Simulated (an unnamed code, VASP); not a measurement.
ZnS: VASP beside the unnamed code

INCAR

```
PREC = Accurate ; ENCUT = 520
EDIFF = 1E-8 ; ISMEAR = -1
SIGMA = 0.02 ; LREAL = Auto
LASPH = T ; NELM = 60
ALGO = Normal ; ISIF = 2
LWAVE = F ; LCHARG = F
GGA = PE ; LEFG = T
NBANDS = 86
```

The input KPOINTS:

```
Automatic mesh
0
Gamma
  8 8 2
```

Contents of POSCAR:

```
ZnS
1.0
    3.8083864859      0.0000000000      0.0000000000
   -1.9041932429      3.2981594442      0.0000000000
    0.0000000000      0.0000000000     24.8909590100
Zn S
8 8
Direct
    0.3333333333      0.6666666667      0.7499129200
    0.3333333333      0.6666666667      0.1247858200
    0.0000000000      0.0000000000      0.0000428700
    0.6666666667      0.3333333333      0.8753247300
    0.6666666667      0.3333333333      0.2499129200
    0.3333333333      0.6666666667      0.3753247300
    0.0000000000      0.0000000000      0.5000428700
    0.6666666667      0.3333333333      0.6247858200
    0.0000000000      0.0000000000      0.5937127400
    0.6666666667      0.3333333333      0.9689881200
    0.3333333333      0.6666666667      0.2185024700
    0.6666666667      0.3333333333      0.3439283300
    0.3333333333      0.6666666667      0.8439283300
    0.3333333333      0.6666666667      0.4689881200
    0.6666666667      0.3333333333      0.7185024700
    0.0000000000      0.0000000000      0.0937127400
```

Input for the unnamed code:

```yaml
crystal:
  lattice:
    - [3.8083864859, 0.0, 0.0]
    - [-1.9041932429, 3.2981594442, 0.0]
    - [0.0, 0.0, 24.89095901]
  atoms:
    - { symbol: Zn, position: [0.3333333333, 0.6666666667, 0.74991292] }
    - { symbol: Zn, position: [0.3333333333, 0.6666666667, 0.12478582] }
    - { symbol: Zn, position: [0.0, 0.0, 4.287e-05] }
    - { symbol: Zn, position: [0.6666666667, 0.3333333333, 0.87532473] }
    - { symbol: Zn, position: [0.6666666667, 0.3333333333, 0.24991292] }
    - { symbol: Zn, position: [0.3333333333, 0.6666666667, 0.37532473] }
    - { symbol: Zn, position: [0.0, 0.0, 0.50004287] }
    - { symbol: Zn, position: [0.6666666667, 0.3333333333, 0.62478582] }
    - { symbol: S, position: [0.0, 0.0, 0.59371274] }
    - { symbol: S, position: [0.6666666667, 0.3333333333, 0.96898812] }
    - { symbol: S, position: [0.3333333333, 0.6666666667, 0.21850247] }
    - { symbol: S, position: [0.6666666667, 0.3333333333, 0.34392833] }
    - { symbol: S, position: [0.3333333333, 0.6666666667, 0.84392833] }
    - { symbol: S, position: [0.3333333333, 0.6666666667, 0.46898812] }
    - { symbol: S, position: [0.6666666667, 0.3333333333, 0.71850247] }
    - { symbol: S, position: [0.0, 0.0, 0.09371274] }
kpoints:
  mp_grid: { grid: [8, 8, 2] }
scf:
  occupations: { method: fermi_dirac, width: 0.02 }
hamiltonian:
  xc: pbe
  pseudopotentials: { kind: paw, frozen_core: stored }
output:
  forces: true
  stress: true
  populations: true
  efg: { quadrupole_moments_barn: { Zn: 0.122, S: -0.0694 } }
  write_density: true
  write_potential: true
  elf: true
  volumetric_format: npy
```

Alike in both runs: task electric field gradients; functional PBE; k mesh 8 × 8 × 2; occupations fermi-dirac, width 0.02 eV; no spin polarisation.

|  | VASP | unnamed code |
| --- | --- | --- |
| version | VASP 6.6.1 | unnamed code |
| potentials or method | VASP PAW PBE potentials, release 64 (Zn, S) | plane-wave PAW, scalar-relativistic |
| plane-wave cutoff (eV) | 520 | 420 |
| valence electrons in the cell | 144 | 144 |

```csv
,VASP,unnamed code,unnamed code less VASP
gap on the k mesh at the Fermi level (eV),2.17,2.17,-0.006
pressure (GPa),2.5,2.4,-0.16
rms of the force components (eV/Å),0.008,0.008,-0.0005
```

Atom by atom the forces differ by 0.001 eV/Å (rms over components).

Run times:

|  | VASP | unnamed code |
| --- | --- | --- |
| wall time | not given | 66 s |
| run on | 1 core | 1 thread |
| processor | AMD EPYC 9R45 (Zen 5) | Intel Xeon Platinum 8375C (Ice Lake) |
| launch command | `mpirun -np 1 vasp_std > vasp.out` | `dft run input.yaml --threads 1 --pin off --max-ram 3072MiB --backend cpu --events-out ev --progress --plain --runs-dir out` |

Each time is that of a single run on a host shared with other jobs, which can slow it. A run may also have computed things that aren't shown. The unnamed code was a development build.
